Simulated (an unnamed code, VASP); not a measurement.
**SbPt in VASP and in the unnamed code**

```
CELL_PARAMETERS angstrom
0.00000 2.73716 2.73716
2.73716 0.00000 2.73716
2.73716 2.73716 0.00000
ATOMIC_POSITIONS crystal
Pt 0.50000 0.50000 0.50000
Sb 0.00000 0.00000 0.00000
```

Alike in both runs: task single point; functional PBE; k mesh 12 × 12 × 12; occupations gaussian, width 0.05 eV; no spin polarisation.

|  | VASP | unnamed code |
| --- | --- | --- |
| version | VASP 6.6.1 | unnamed code |
| potentials or method | VASP PAW PBE potentials, release 64 (Pt, Sb) | scalar-relativistic, plane waves, PAW |
| plane-wave cutoff (eV) | 500 | 420 |
| valence electrons in the cell | 15 | 33 |

```tsv
	VASP	unnamed code	unnamed code less VASP
gap on the k mesh at the Fermi level (eV)	none	none	-
pressure (GPa)	5.0	5.4	+0.38
```

A gap of «none» marks a metal or a gap that the smearing closes. VASP's potentials hold 15 valence electrons a cell and the unnamed code's 33, so a difference there can come from the potentials and not from the codes.

Neither program's run includes spin-orbit coupling.

Time and hardware:

- unnamed code: 1.4 s of wall time on 2 threads of an Arm Neoverse V2, started by `dft run input.yaml --threads 2 --pin off --max-ram 2662MiB --backend cpu --events-out ev --progress --plain --runs-dir out`.

Each time is that of a single run on a shared host, so it is rough. A run may also have computed things that aren't shown. The unnamed code was a development build. These times show the scale of the cost.
